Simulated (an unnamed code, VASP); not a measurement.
## MnS: VASP beside the unnamed code

```xyz
4
Lattice="3.3774 0.0000 0.0000 -1.6887 2.9249 0.0000 0.0000 0.0000 6.1362" Properties=species:S:1:pos:R:3 pbc="T T T"
Mn    0.0000    1.9500    0.0609
Mn    1.6887    0.9750    3.1290
S     0.0000    1.9500    2.2402
S     1.6887    0.9750    5.3083
```

Alike in both runs: functional r2SCAN; k mesh 5 × 5 × 3; no spin polarisation.

The unnamed code relaxed the structure, and its values are those at the end. VASP's run is a single point on that final structure, the one shown.

```csv
,VASP,unnamed code
version,VASP 6.6.1,unnamed code
potentials or method,"VASP PAW PBE potentials, release 64 (Mn_pv, S)",PAW plane waves
plane-wave cutoff (eV),520,500
occupations,"fermi-dirac, width 0.1 eV",fermi-dirac
valence electrons in the cell,38,42
```

VASP gave:

- gap on the k mesh at the Fermi level (eV): none
- pressure (GPa): 0.0
- rms of the force components (eV/Å): 0.006

What did the unnamed code give for the same quantities?

gap on the k mesh at the Fermi level (eV): none; pressure (GPa): 0.0; rms of the force components (eV/Å): 0.005.

VASP's potentials were made for PBE, not for r2SCAN. A gap of «none» marks a metal or a gap that the smearing closes. VASP's potentials hold 38 valence electrons a cell and the unnamed code's 42, so a difference there can come from the potentials and not from the codes. The unnamed code's warnings: structure snapped to symmetry.

The k mesh is coarse, so the values compare programs but aren't converged.

Cost of the runs:

- unnamed code: 46 s of wall time on 1 thread of an Intel Xeon Platinum 8559C (Emerald Rapids), started by `dft run input.yaml --threads 1 --pin off --max-ram 2560MiB --backend cpu --events-out ev --progress --plain --runs-dir out`.

Each run was timed once on a shared host, so it is rough. The unnamed code's time covers its whole relaxation, of 11 steps. The unnamed code was a development build.
